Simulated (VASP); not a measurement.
# BP (I-4m2) in VASP: a series of runs

The runs below take BP through single point, with PBEsol.

Program: VASP 6.6.1. These are calculated values, not measurements. Logs are shortened: lines on timing, memory, paths and dates and some standing lists are left out, and cuts for length are marked.

### Step 1. The cell of the first run

It takes space group I-4m2 (No. 119, tetragonal). The conventional cell has a = 3.196 Å, b = 3.196 Å, c = 4.023 Å, α = 90.00°, β = 90.00°, γ = 90.00°. B (site symmetry -4m2) has 4 P at 1.89 Å within 2.5 Å. Within 2.5 Å of P (site symmetry -4m2) lie 4 B at 1.89 Å.

### Step 2. Single point, PBEsol (engineering shear strain xz +0.0000, normal strain along z -0.1100)

Input file INCAR:

```
SYSTEM = BP
PREC = Accurate
ENCUT = 500
EDIFF = 1E-6
ISMEAR = 0
SIGMA = 0.05
LREAL = .FALSE.
LASPH = .TRUE.
NELM = 120
ALGO = Normal
ISIF = 2
LWAVE = .FALSE.
LCHARG = .FALSE.
GGA = PS
NBANDS = 11
GGA_COMPAT = .FALSE.
```

Input file KPOINTS:

```
regular mesh
0
G
  10 10 10
  0 0 0
```

Input file POSCAR:

```
BP
1.0
    0.0000000000      2.0113801645      2.2599777129
    2.2599777129      0.0000000000      2.2599777129
    2.2599777129      2.0113801645      0.0000000000
B P
1 1
Direct
    0.0000000000      0.0000000000      0.0000000000
    0.7500000000      0.7500000000      0.7500000000
```

Potentials or basis: VASP PAW PBE potentials, release 64 (B, P).

Command:

```sh
$ cat potpaw_PBE.64/B/POTCAR potpaw_PBE.64/P/POTCAR > POTCAR
$ mpirun -np 1 vasp_std > vasp.out
```

OUTCAR:

```text
SYSTEM = BP
   PREC = Accurate
   ENCUT = 500
   EDIFF = 1E-6
   ISMEAR = 0
   LREAL = .FALSE.
   LASPH = .TRUE.
   NELM = 120
   ISIF = 2
   GGA = PS

 ion  position               nearest neighbor table
   1  0.000  0.000  0.000-   2 1.89   2 1.89   2 1.89   2 1.89
   2  0.750  0.750  0.750-   1 1.89   1 1.89   1 1.89   1 1.89

  LATTYP: Found a body centered tetragonal cell.
 ALAT       =     3.1960911322
 C/A-ratio  =     1.2586500705

  Lattice vectors:

 A1 = (   0.0000000000,  -2.0113801645,   2.2599777129)
 A2 = (   0.0000000000,  -2.0113801645,  -2.2599777129)
 A3 = (   2.2599777129,   2.0113801645,   0.0000000000)

Analysis of symmetry for initial positions (statically):
=====================================================================
 Subroutine PRICEL returns:
 Original cell was already a primitive cell.

 Routine SETGRP: Setting up the symmetry group for a
 body centered tetragonal supercell.

 Subroutine GETGRP returns: Found  8 space group operations
 (whereof  8 operations were pure point group operations)
 out of a pool of 16 trial point group operations.

The static configuration has the point symmetry D_2d.

Analysis of symmetry for dynamics (positions and initial velocities):
=====================================================================
 Subroutine PRICEL returns:
 Original cell was already a primitive cell.

 Routine SETGRP: Setting up the symmetry group for a
 body centered tetragonal supercell.

 Subroutine GETGRP returns: Found  8 space group operations
 (whereof  8 operations were pure point group operations)
 out of a pool of 16 trial point group operations.

The dynamic configuration has the point symmetry D_2d.

 Subroutine INISYM returns: Found  8 space group operations
 (whereof  8 operations are pure point group operations),
 and found     1 'primitive' translations

----------------------------------------------------------------------------------------

                                     Primitive cell

  volume of cell :      20.5462

  direct lattice vectors                    reciprocal lattice vectors
     0.000000000  2.011380164  2.259977713    -0.221241120  0.248585528  0.221241120
     2.259977713  0.000000000  2.259977713     0.221241120 -0.248585528  0.221241120
     2.259977713  2.011380164  0.000000000     0.221241120  0.248585528 -0.221241120

  length of vectors
     3.025417232  3.196091132  3.025417232     0.399612351  0.399612351  0.399612351

[... 87 lines left out ...]
   ISYM   =      2    0-nonsym 1-usesym 2-fastsym
   POTIM  = 0.5000    time-step for ionic-motion
   TEBEG  =    0.0;   TEEND  =   0.0 temperature during run
   PSTRESS=    0.0 pullay stress
   NELECT =       8.0000    total number of electrons
   NUPDOWN=      -1.0000    fix difference up-down
   EMIN   =  10.00;   EMAX   =-10.00  energy-range for DOS
   EFERMI =   0.00;   METHOD = LEGACY
   ISMEAR =     0;   SIGMA  =   0.05  broadening in eV -4-tet -1-fermi 0-gaus
   EFERMI_NEDOS =   21; number of points for ismear=-14 and -15
   IALGO  =     38    algorithm
   IMIX   =      4    mixing-type and parameters
     AMIX     =   0.40;   BMIX     =  1.00
     AMIX_MAG =   1.60;   BMIX_MAG =  1.00
  volume/ion in A,a.u.               =      10.27        69.33
  Fermi-wavevector in a.u.,A,eV,Ry     =   1.195439  2.259052 19.443730  1.429074
  Thomas-Fermi vector in A             =   2.331404
   LORBIT       =      0    0 simple, 1 ext, 2 COOP (PROOUT), +10 PAW based schemes
   GGA     = PS    functional components
   LHFCALC =     F    Hartree Fock is set to
   AEXX    =    0.0000 exact exchange contribution
   IVDW    =     0    specifies the selected vdW correction
   LEPSILON=     F    determine dielectric tensor
   LRPA    =     F    only Hartree local field effects (RPA)
 non-spin polarized calculation
 Gauss-broadening in eV      SIGMA  =   0.05
  energy-cutoff  :      500.00
  volume of cell :       20.55
 maximum number of plane-waves:       534
 NGX is ok and might be reduce to    24

 number of electron       7.9999999 magnetization

 Free energy of the ion-electron system (eV)
  ---------------------------------------------------
  ext. energy  EPLUGINS =         0.00000000
  ---------------------------------------------------
  free energy    TOTEN  =       -13.34841198 eV

  energy without entropy =      -13.34818801  energy(sigma->0) =      -13.34830000

 E-fermi :   9.2105     XC(G=0): -11.6098

 val. band max:        9.1898172775   @ k =   0.1000   0.0000   0.0000
 cond. band min:       9.2503796125   @ k =   0.5000   0.0000   0.5000
 fundamental gap:      0.0605623350
 Fermi energy:         9.2105173171

 k-point     1 :       0.0000    0.0000    0.0000
  band No.  band energies     occupation
      1      -7.6863      2.00000
      2       8.6698      2.00000
      3       8.6698      2.00000
      4       9.7244      0.00000
      5      12.2469      0.00000
      6      12.9012      0.00000
      7      12.9012      0.00000
      8      18.2495      0.00000
      9      19.8798      0.00000
     10      21.2500      0.00000
     11      22.5177      0.00000
[... 309 lines left out ...]
 k-point    24 :       0.4000    0.3000    0.0000
  band No.  band energies     occupation
      1      -4.6095      2.00000
      2       2.1962      2.00000
      3       4.6598      2.00000
      4       5.5676      2.00000
      5      11.2125      0.00000
      6      12.9704      0.00000
      7      17.7592      0.00000
      8      20.7620      0.00000
      9      23.0280      0.00000
     10      25.4366      0.00000
     11      26.9831      0.00000

 [... further k-points ...]

------------------------ aborting loop because EDIFF is reached ----------------------------------------

  FORCE on cell =-STRESS in cart. coord.  units (eV):
  Direction    XX          YY          ZZ          XY          YZ          ZX
  --------------------------------------------------------------------------------------
  -------------------------------------------------------------------------------------
  Total        1.9391473      5.3349715      1.9391473     -0.0000000     -0.0000000      0.0000000
  in kB      151.2129200    416.0161704    151.2129200     -0.0000000     -0.0000000      0.0000000
  external PRESSURE =     239.4806701 kB  Pullay stress =       0.0000000 kB

 VOLUME and BASIS-vectors are now :
 -----------------------------------------------------------------------------
  energy-cutoff  :      500.00
  volume of cell :       20.55
      direct lattice vectors                 reciprocal lattice vectors
     0.000000000  2.011380164  2.259977713    -0.221241120  0.248585528  0.221241120
     2.259977713  0.000000000  2.259977713     0.221241120 -0.248585528  0.221241120
     2.259977713  2.011380164  0.000000000     0.221241120  0.248585528 -0.221241120

 POSITION                                       TOTAL-FORCE (eV/Angst)
 -----------------------------------------------------------------------------------
      0.00000      0.00000      0.00000         0.000000     -0.000000      0.000000
      3.38997      3.01707      3.38997        -0.000000      0.000000     -0.000000
 -----------------------------------------------------------------------------------
    total drift:                               -0.000000      0.000000     -0.000000

  FREE ENERGIE OF THE ION-ELECTRON SYSTEM (eV)
  ---------------------------------------------------
  free  energy   TOTEN  =       -13.3484119843 eV

  energy  without entropy=      -13.3481880118  energy(sigma->0) =      -13.34830000
```

Wall time 22 s (1 thread of Intel Xeon 8259CL, shared host); peak memory 0.14 GiB.

Results:

- Free energy: -13.3484 eV
- Pressure: 23.9 GPa
- Band gap on the k mesh: zero (bands 4 and 5 overlap by 0.82 eV)

Levels at points of the mesh, in eV from the Fermi level:
| k point | band 1 | band 2 | band 3 | band 4 | band 5 | band 6 | band 7 | band 8 |
| --- | --- | --- | --- | --- | --- | --- | --- | --- |
| (0.00, 0.00, 0.00) | -16.90 | -0.54 | -0.54 | 0.51 | 3.04 | 3.69 | 3.69 | 9.04 |
| (0.50, 0.00, 0.00) | -12.99 | -10.24 | -2.87 | -1.38 | 3.26 | 3.84 | 6.38 | 10.44 |
| (0.50, 0.50, 0.00) | -11.75 | -9.87 | -4.40 | -4.16 | 1.32 | 1.88 | 11.41 | 13.87 |
| (0.50, 0.00, 0.50) | -10.41 | -8.62 | -5.67 | -5.67 | -0.12 | 0.04 | 12.93 | 12.93 |

Caveat: the cell differs from its parent crystal (engineering shear strain xz +0.0000, normal strain along z -0.1100); the stress differs along the axes, from 15 to 42 GPa; the PAW data sets were made with another functional, which shifts forces and pressure a little.

### Step 3. Single point, PBEsol (engineering shear strain xz +0.0000, normal strain along z -0.0733)

Input file INCAR:

```
  PREC = Accurate
  ENCUT = 500
  EDIFF = 1E-6
  ISMEAR = 0
  SIGMA = 0.05
  LREAL = F
  LASPH = T
  NELM = 120
  ALGO = Normal
  ISIF = 2
  LWAVE = F
  LCHARG = F
  GGA = PS
  NBANDS = 11
  GGA_COMPAT = F
```

Input file KPOINTS:

```
regular mesh
0
Gamma
  10 10 10
```

Input file POSCAR:

```
BP
1.0
    0.0000000000      2.0943213465      2.2599777129
    2.2599777129      0.0000000000      2.2599777129
    2.2599777129      2.0943213465      0.0000000000
B P
1 1
Direct
    0.0000000000      0.0000000000      0.0000000000
    0.7500000000      0.7500000000      0.7500000000
```

Potentials or basis: VASP PAW PBE potentials, release 64 (B, P).

Command:

```sh
$ cat potpaw_PBE.64/B/POTCAR potpaw_PBE.64/P/POTCAR > POTCAR
$ mpirun -np 1 vasp_std > vasp.out
```

OUTCAR:

```text
PREC = Accurate
   ENCUT = 500
   EDIFF = 1E-6
   ISMEAR = 0
   LREAL = F
   LASPH = T
   NELM = 120
   ISIF = 2
   GGA = PS

 ion  position               nearest neighbor table
   1  0.000  0.000  0.000-   2 1.91   2 1.91   2 1.91   2 1.91
   2  0.750  0.750  0.750-   1 1.91   1 1.91   1 1.91   1 1.91

  LATTYP: Found a body centered tetragonal cell.
 ALAT       =     3.1960911322
 C/A-ratio  =     1.3105517082

  Lattice vectors:

[... 520 lines left out ...]

 [... further k-points ...]

------------------------ aborting loop because EDIFF is reached ----------------------------------------

  FORCE on cell =-STRESS in cart. coord.  units (eV):
  Direction    XX          YY          ZZ          XY          YZ          ZX
  --------------------------------------------------------------------------------------
  -------------------------------------------------------------------------------------
  Total        1.1473624      3.6268405      1.1473624      0.0000000      0.0000000      0.0000000
  in kB       85.9269877    271.6172934     85.9269877      0.0000000      0.0000000      0.0000000
  external PRESSURE =     147.8237563 kB  Pullay stress =       0.0000000 kB

 VOLUME and BASIS-vectors are now :
 -----------------------------------------------------------------------------
  energy-cutoff  :      500.00
  volume of cell :       21.39
      direct lattice vectors                 reciprocal lattice vectors
     0.000000000  2.094321347  2.259977713    -0.221241120  0.238740822  0.221241120
     2.259977713  0.000000000  2.259977713     0.221241120 -0.238740822  0.221241120
     2.259977713  2.094321347  0.000000000     0.221241120  0.238740822 -0.221241120

 POSITION                                       TOTAL-FORCE (eV/Angst)
 -----------------------------------------------------------------------------------
      0.00000      0.00000      0.00000        -0.000000     -0.000000     -0.000000
      3.38997      3.14148      3.38997         0.000000      0.000000      0.000000
 -----------------------------------------------------------------------------------
    total drift:                               -0.000000      0.000001     -0.000000

  FREE ENERGIE OF THE ION-ELECTRON SYSTEM (eV)
  ---------------------------------------------------
  free  energy   TOTEN  =       -13.5307011955 eV

  energy  without entropy=      -13.5306447571  energy(sigma->0) =      -13.53067298
```

stdout:

```text
POSCAR found type information on POSCAR B P
 POSCAR found :  2 types and       2 ions
 scaLAPACK will be used
 -----------------------------------------------------------------------------
|                                                                             |
|                                                                             |
|     You enforced a specific xc type in the INCAR file but a different       |
|     I HOPE YOU KNOW WHAT YOU ARE DOING!                                     |
|                                                                             |
 -----------------------------------------------------------------------------

 LDA part: xc-table for (Slater+PW92), standard interpolation
 POSCAR, INCAR and KPOINTS ok, starting setup
 FFT: planning ... GRIDC
 FFT: planning ... GRID_SOFT
 FFT: planning ... GRID
 WAVECAR not read
 entering main loop
```

It took 23 s on 1 thread of Intel Xeon 8259CL, shared host; peak memory 0.15 GiB.

Results:

```yaml
Free_energy: -13.5307 eV
Pressure: 14.8 GPa
Band_gap_on_the_k_mesh: zero (bands 4 and 5 overlap by 0.14 eV)
```

Stress tensor (GPa, compression positive):
```
 8.59  0.00  0.00
 0.00 27.16  0.00
 0.00  0.00  8.59
```

Caveat: the cell differs from its parent crystal (engineering shear strain xz +0.0000, normal strain along z -0.0733); the stress differs along the axes, from 9 to 27 GPa; semilocal functionals underestimate gaps, and a narrow one can read as zero; the PAW data sets were made with another functional, which shifts forces and pressure a little.

The gap in the log of VASP goes by the Fermi energy; the results here count the filled bands.